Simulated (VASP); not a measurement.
**Hf8O17 (a cell with a defect): single point with PBE**

System: Hf8O17 (a cell with a defect).

```xyz
25
Lattice="0.0000 5.0697 5.1017 5.2943 0.0000 5.1017 5.2943 5.0697 0.0000" Properties=species:S:1:pos:R:3 pbc="T T T"
Hf    0.1732    1.4751    1.2752
Hf    5.3543    6.3567    6.3795
Hf    7.7802    6.5268    3.9963
Hf    7.7785    6.4284    9.0031
Hf    2.8881    3.8157    1.4033
Hf    2.8579    3.5220    6.5908
Hf    5.1476    3.7371    3.7543
Hf   10.4764    8.8478    9.0415
O     2.0088    0.3672    1.9539
O     7.2768    5.6112    6.6823
O     5.8727    5.5224    4.3612
O     5.9387    5.5953    9.5244
O     3.9569    2.2141    2.6007
O     9.2607    7.2726    7.7178
O     4.0295    2.4853    5.1585
O     4.0817    7.5250    5.1336
O     6.6986    2.8204    5.2213
O     6.7194    7.9039    5.2092
O     1.2979    2.6912    2.6495
O     6.6106    7.7933    7.7654
O     4.8454    4.6276    1.6810
O     4.7680    4.5477    7.1071
O     8.6193    4.7254    4.3744
O     3.2666    4.5749    3.6267
O     2.8910    5.4963    5.8657
```

```yaml
Program: VASP 6.6.1
Task: single point
Functional: PBE
Potentials_or_basis: VASP PAW PBE potentials, release 64 (Hf_pv, O)
Cutoff: 520 eV
k_mesh: 1 × 1 × 1, shifted
Occupations: fermi-dirac, width 0.01 eV
Spin: no spin polarisation
```

* Pressure: -0.8 GPa
* Largest force: 0.220 eV/Å
* Band gap on the k mesh: 3.20 eV

Forces on the atoms (eV/Å):
```
Hf   0.020  0.044  0.087
Hf   0.142  0.000  0.115
Hf  -0.009  0.072 -0.105
Hf   0.060 -0.033  0.097
Hf   0.004  0.004  0.030
Hf  -0.151  0.001 -0.104
Hf  -0.051  0.049  0.033
Hf  -0.009  0.074 -0.010
O   -0.090  0.003  0.200
O   -0.025 -0.004  0.068
O    0.068 -0.073 -0.070
O    0.066 -0.121 -0.054
O   -0.038  0.061  0.006
O    0.012  0.139 -0.067
O    0.094 -0.093  0.044
O    0.025 -0.031 -0.133
O    0.010 -0.001 -0.005
O    0.056  0.019 -0.042
O    0.076 -0.061  0.055
O   -0.030 -0.014 -0.016
O   -0.110  0.060 -0.100
O   -0.154 -0.109 -0.039
O   -0.024  0.051  0.153
O   -0.061 -0.052 -0.049
O    0.119  0.018 -0.095
```

Stress tensor (GPa, compression positive):
```
-1.72 -2.40 -0.43
-2.40 -1.48 -1.82
-0.43 -1.82  0.72
```

Levels at points of the mesh, in eV from the valence-band top:
```
           k point  band 89  band 90  band 91  band 92  band 93  band 94
(0.25, 0.25, 0.25)    -0.55    -0.39     0.00     3.30     4.34     4.57
```

Run time: 5.3 min on 1 thread of Intel Xeon 8481C, with other jobs on the host, peak memory 0.45 GiB.

Caveat: spin-orbit coupling is left out, which moves the levels of the heavy elements.
